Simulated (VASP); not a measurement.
# KCl (P1) in VASP: single point with PBE

Aim: the single point of KCl with PBE.

Everything below comes from runs of VASP 6.6.1. Logs are shortened: lines on timing, memory, paths and dates and some standing lists are left out, and cuts for length are marked.

### Step 1. The cell of the first run

The typed cell holds 4 atoms: a = 4.511 Å, b = 4.511 Å, c = 7.813 Å, α = 73.22°, β = 73.22°, γ = 60.00°.

### Step 2. Single point, PBE

INCAR reads:

```
PREC = Accurate
ENCUT = 500
EDIFF = 1E-6
ISMEAR = 0
SIGMA = 0.05
LREAL = F
LASPH = T
NELM = 120
ALGO = Normal
ISIF = 2
LWAVE = F
LCHARG = F
GGA = PE
NBANDS = 24
GGA_COMPAT = F
```

KPOINTS reads:

```
regular mesh
0
Gamma
  6 6 6
```

POSCAR reads:

```
KCl
1.0
    0.0000000000     -3.1897839381     -3.1897839381
   -3.1897839381      0.0000000000     -3.1897839381
    3.1897839381      3.1897839381     -6.3795678762
K Cl
2 2
Direct
   -0.0225466871      0.0374809010     -0.0029348584
    0.5401558378      0.4566493821      0.4970651416
    0.7402893109      0.7532368964      0.7532368964
    0.2402893109      0.2532368964      0.2532368964
```

Potentials or basis: VASP PAW PBE potentials, release 64 (K_sv, Cl).

Command:

```bash
$ cat potpaw_PBE.64/K_sv/POTCAR potpaw_PBE.64/Cl/POTCAR > POTCAR
$ mpirun -np 1 vasp_std > vasp.out
```

OUTCAR:

```text
PREC = Accurate
   ENCUT = 500
   EDIFF = 1E-6
   ISMEAR = 0
   LREAL = F
   LASPH = T
   NELM = 120
   ISIF = 2
   GGA = PE

 ion  position               nearest neighbor table
   1  0.977  0.037  0.997-   3 3.06   4 3.16   4 3.17   3 3.21   3 3.22
   2  0.540  0.457  0.497-   4 3.01   3 3.07   4 3.17   3 3.23
   3  0.740  0.753  0.753-   1 3.06   2 3.07   1 3.21   1 3.22   2 3.23
   4  0.240  0.253  0.253-   2 3.01   1 3.16   2 3.17   1 3.17

  LATTYP: Found a trigonal (rhomboedric) cell.
 ALAT       =     7.8133430381
 COS(alpha) =     0.8333333333

  Lattice vectors:

 A1 = (   3.1897839381,   6.3795678762,  -3.1897839381)
 A2 = (   6.3795678762,   3.1897839381,  -3.1897839381)
 A3 = (   3.1897839381,   3.1897839381,  -6.3795678762)

Analysis of symmetry for initial positions (statically):
=====================================================================
 Subroutine PRICEL returns:
 Original cell was already a primitive cell.

 Routine SETGRP: Setting up the symmetry group for a
 trigonal (rhombohedral) supercell.

 Subroutine GETGRP returns: Found  1 space group operations
 (whereof  1 operations were pure point group operations)
 out of a pool of 12 trial point group operations.

The static configuration has the point symmetry C_1 .

Analysis of symmetry for dynamics (positions and initial velocities):
=====================================================================
 Subroutine PRICEL returns:
 Original cell was already a primitive cell.

 Routine SETGRP: Setting up the symmetry group for a
 trigonal (rhombohedral) supercell.

 Subroutine GETGRP returns: Found  1 space group operations
 (whereof  1 operations were pure point group operations)
 out of a pool of 12 trial point group operations.

The dynamic configuration has the point symmetry C_1 .

 Subroutine INISYM returns: Found  1 space group operations
 (whereof  1 operations are pure point group operations),
 and found     1 'primitive' translations

----------------------------------------------------------------------------------------

                                     Primitive cell

  volume of cell :     129.8207

  direct lattice vectors                    reciprocal lattice vectors
     0.000000000 -3.189783938 -3.189783938     0.078375214 -0.235125643 -0.078375214
    -3.189783938  0.000000000 -3.189783938    -0.235125643  0.078375214 -0.078375214
     3.189783938  3.189783938 -6.379567876     0.078375214  0.078375214 -0.078375214

  length of vectors
     4.511035706  4.511035706  7.813343038     0.259941179  0.259941179  0.135749853

  position of ions in fractional coordinates (direct lattice)
     0.977453313  0.037480901  0.997065142
     0.540155838  0.456649382  0.497065142
     0.740289311  0.753236896  0.753236896
     0.240289311  0.253236896  0.253236896

  ion indices of the primitive-cell ions
   primitive index   ion index
                 1           1
                 2           2
                 3           3
                 4           4

----------------------------------------------------------------------------------------

 KPOINTS: regular mesh

Automatic generation of k-mesh.
 Grid dimensions read from file:
 generate k-points for:    6    6    6

 Generating k-lattice:

  Cartesian coordinates                     Fractional coordinates (reciprocal lattice)
     0.013062536 -0.039187607 -0.013062536     0.166666667  0.000000000  0.000000000
    -0.039187607  0.013062536 -0.013062536     0.000000000  0.166666667  0.000000000
     0.013062536  0.013062536 -0.013062536     0.000000000  0.000000000  0.166666667

  Length of vectors
     0.043323530  0.043323530  0.022624976

  Shift w.r.t. Gamma in fractional coordinates (k-lattice)
     0.000000000  0.000000000  0.000000000

 Subroutine IBZKPT returns following result:
 ===========================================

 Found    112 irreducible k-points:

 Following reciprocal coordinates:
            Coordinates               Weight
  0.000000  0.000000  0.000000      1.000000
  0.166667  0.000000  0.000000      2.000000
  0.000000  0.166667  0.000000      2.000000
 -0.166667 -0.166667 -0.166667      2.000000
  0.333333  0.000000  0.000000      2.000000
  0.000000  0.333333  0.000000      2.000000
[... 16 lines left out ...]
 -0.166667  0.500000  0.000000      2.000000
 -0.333333  0.500000  0.500000      2.000000
 [... further k-points ...]
   k-points           NKPTS =    112   k-points in BZ     NKDIM =    112   number of bands    NBANDS=     24
   number of dos      NEDOS =    301   number of ions     NIONS =      4
   total plane-waves  NPLWV =  77760
   dimension x,y,z NGX =    36 NGY =   36 NGZ =   60
   dimension x,y,z NGXF=    72 NGYF=   72 NGZF=  120
   ions per type =               2   2
   NGX,Y,Z   is equivalent  to a cutoff of  13.27, 13.27, 12.77 a.u.
   NGXF,Y,Z  is equivalent  to a cutoff of  26.53, 26.53, 25.53 a.u.
 SYSTEM =  unknown system
   PREC   = accura    normal or accurate (medium, high low for compatibility)
   ISTART =      0    job   : 0-new  1-cont  2-samecut
   ICHARG =      2    charge: 1-file 2-atom 10-const
   ISPIN  =      1    spin polarized calculation?
   LNONCOLLINEAR =      F non collinear calculations
   LSORBIT =      F    spin-orbit coupling
   LASPH  =      T    aspherical Exc in radial PAW
   ENCUT  =  500.0 eV  36.75 Ry    6.06 a.u.   8.22  8.22 14.25*2*pi/ulx,y,z
   NELM   =    120;   NELMIN=  2; NELMDL= -5     # of ELM steps
   EDIFF  = 0.1E-05   stopping-criterion for ELM
   LREAL  =      F    real-space projection
   EDIFFG = 0.1E-04   stopping-criterion for IOM
   NSW    =      0    number of steps for IOM
   IBRION =     -1    ionic relax: 0-MD 1-quasi-New 2-CG
   NFREE  =      0    steps in history (QN), initial steepest desc. (CG)
   ISIF   =      2    stress and relaxation
   ISYM   =      2    0-nonsym 1-usesym 2-fastsym
   POTIM  = 0.5000    time-step for ionic-motion
   TEBEG  =    0.0;   TEEND  =   0.0 temperature during run
   PSTRESS=    0.0 pullay stress
   NELECT =      32.0000    total number of electrons
   NUPDOWN=      -1.0000    fix difference up-down
   EMIN   =  10.00;   EMAX   =-10.00  energy-range for DOS
   EFERMI =   0.00;   METHOD = LEGACY
   ISMEAR =     0;   SIGMA  =   0.05  broadening in eV -4-tet -1-fermi 0-gaus
   EFERMI_NEDOS =   21; number of points for ismear=-14 and -15
   IALGO  =     38    algorithm
   IMIX   =      4    mixing-type and parameters
     AMIX     =   0.40;   BMIX     =  1.00
     AMIX_MAG =   1.60;   BMIX_MAG =  1.00
  volume/ion in A,a.u.               =      32.46       219.02
  Fermi-wavevector in a.u.,A,eV,Ry     =   1.026464  1.939735 14.335473  1.053628
  Thomas-Fermi vector in A             =   2.160358
   LORBIT       =      0    0 simple, 1 ext, 2 COOP (PROOUT), +10 PAW based schemes
   GGA     = PE    functional components
   LHFCALC =     F    Hartree Fock is set to
   AEXX    =    0.0000 exact exchange contribution
   IVDW    =     0    specifies the selected vdW correction
   LEPSILON=     F    determine dielectric tensor
   LRPA    =     F    only Hartree local field effects (RPA)
 non-spin polarized calculation
 Gauss-broadening in eV      SIGMA  =   0.05
  energy-cutoff  :      500.00
  volume of cell :      129.82
 maximum number of plane-waves:      3336
 NGX is ok and might be reduce to    36

 number of electron      32.0000002 magnetization

 Free energy of the ion-electron system (eV)
  ---------------------------------------------------
  ext. energy  EPLUGINS =         0.00000000
  ---------------------------------------------------
  free energy    TOTEN  =       -13.58003753 eV

  energy without entropy =      -13.58003753  energy(sigma->0) =      -13.58003753

 E-fermi :  -1.7808     XC(G=0):  -7.3684

 val. band max:       -2.0043958482   @ k =   0.0000   0.0000   0.0000
 cond. band min:       3.0450614875   @ k =   0.0000   0.0000   0.0000
 fundamental gap:      5.0494573358
 Fermi energy:        -1.7807977173

 k-point     1 :       0.0000    0.0000    0.0000
  band No.  band energies     occupation
      1     -29.2949      2.00000
      2     -29.2799      2.00000
      3     -14.2616      2.00000
      4     -14.0870      2.00000
      5     -12.7637      2.00000
      6     -12.7616      2.00000
[... 16 lines left out ...]
     23       7.2025      0.00000
     24       7.2791      0.00000

 k-point     2 :       0.1667    0.0000    0.0000
  band No.  band energies     occupation
      1     -29.2932      2.00000
      2     -29.2789      2.00000
      3     -14.2136      2.00000
      4     -14.1258      2.00000
      5     -12.7933      2.00000
      6     -12.7719      2.00000
[... 16 lines left out ...]
     23       7.4050      0.00000
     24       7.6566      0.00000

 k-point     3 :       0.0000    0.1667    0.0000
  band No.  band energies     occupation
      1     -29.2932      2.00000
      2     -29.2789      2.00000
      3     -14.2133      2.00000
      4     -14.1254      2.00000
      5     -12.7928      2.00000
      6     -12.7696      2.00000
[... 16 lines left out ...]
     23       7.3987      0.00000
     24       7.6796      0.00000

 k-point     4 :      -0.1667   -0.1667   -0.1667
  band No.  band energies     occupation
      1     -29.2932      2.00000
      2     -29.2789      2.00000
      3     -14.2138      2.00000
      4     -14.1255      2.00000
      5     -12.7919      2.00000
      6     -12.7733      2.00000
[... 16 lines left out ...]
     23       7.4344      0.00000
     24       7.6236      0.00000

 k-point     5 :       0.3333    0.0000    0.0000
  band No.  band energies     occupation
      1     -29.2897      2.00000
      2     -29.2768      2.00000
      3     -14.1676      2.00000
      4     -14.1387      2.00000
      5     -12.8417      2.00000
      6     -12.7857      2.00000
[... 451 lines left out ...]
 k-point    22 :      -0.1667    0.3333   -0.1667
  band No.  band energies     occupation
      1     -29.2880      2.00000
      2     -29.2757      2.00000
      3     -14.1497      2.00000
      4     -14.1356      2.00000
      5     -12.8280      2.00000
      6     -12.8092      2.00000
[... 16 lines left out ...]
     23       8.0008      0.00000
     24       8.4561      0.00000

 k-point    23 :      -0.1667    0.5000    0.0000
  band No.  band energies     occupation
      1     -29.2881      2.00000
      2     -29.2757      2.00000
      3     -14.1519      2.00000
      4     -14.1334      2.00000
      5     -12.8285      2.00000
      6     -12.8091      2.00000
[... 16 lines left out ...]
     23       8.0221      0.00000
     24       8.5100      0.00000

 k-point    24 :      -0.3333    0.5000    0.5000
  band No.  band energies     occupation
      1     -29.2879      2.00000
      2     -29.2758      2.00000
      3     -14.1464      2.00000
      4     -14.1403      2.00000
      5     -12.8232      2.00000
      6     -12.8135      2.00000
[... 16 lines left out ...]
     23       7.8634      0.00000
     24       8.4556      0.00000

 [... further k-points ...]
[... 5 lines left out ...]
  --------------------------------------------------------------------------------------
  -------------------------------------------------------------------------------------
  Total        0.2684247      0.2743503      0.0131587      0.0593987     -0.0010997     -0.0243644
  in kB        3.3127551      3.3858846      0.1623982      0.7330667     -0.0135716     -0.3006921
  external PRESSURE =       2.2870126 kB  Pullay stress =       0.0000000 kB

 VOLUME and BASIS-vectors are now :
 -----------------------------------------------------------------------------
  energy-cutoff  :      500.00
  volume of cell :      129.82
      direct lattice vectors                 reciprocal lattice vectors
     0.000000000 -3.189783938 -3.189783938     0.078375214 -0.235125643 -0.078375214
    -3.189783938  0.000000000 -3.189783938    -0.235125643  0.078375214 -0.078375214
     3.189783938  3.189783938 -6.379567876     0.078375214  0.078375214 -0.078375214

 POSITION                                       TOTAL-FORCE (eV/Angst)
 -----------------------------------------------------------------------------------
      3.06087      0.06256     -9.59827         0.166081     -0.035765      0.034815
      0.12892     -0.13745     -6.35065        -0.158106      0.225963     -0.033146
      0.00000      0.04130     -9.56935        -0.003862     -0.045165      0.002433
      0.00000      0.04130     -3.18978        -0.004114     -0.145033     -0.004102
 -----------------------------------------------------------------------------------
    total drift:                                0.000258      0.000266      0.000097

  FREE ENERGIE OF THE ION-ELECTRON SYSTEM (eV)
  ---------------------------------------------------
  free  energy   TOTEN  =       -13.5800375289 eV

  energy  without entropy=      -13.5800375289  energy(sigma->0) =      -13.58003753
```

Run time: 8.1 min. Hardware: 1 thread of Intel Xeon 8259CL, shared host; peak memory 0.44 GiB.

What came out:

```yaml
Free_energy: -13.5800 eV
Pressure: 0.2 GPa
Largest_force: 0.278 eV/Å
Band_gap_on_the_k_mesh: 5.05 eV
```

Forces in eV/Å, atoms in the order of the input:
```
K    0.166 -0.036  0.035
K   -0.158  0.226 -0.033
Cl  -0.004 -0.045  0.002
Cl  -0.004 -0.145 -0.004
```
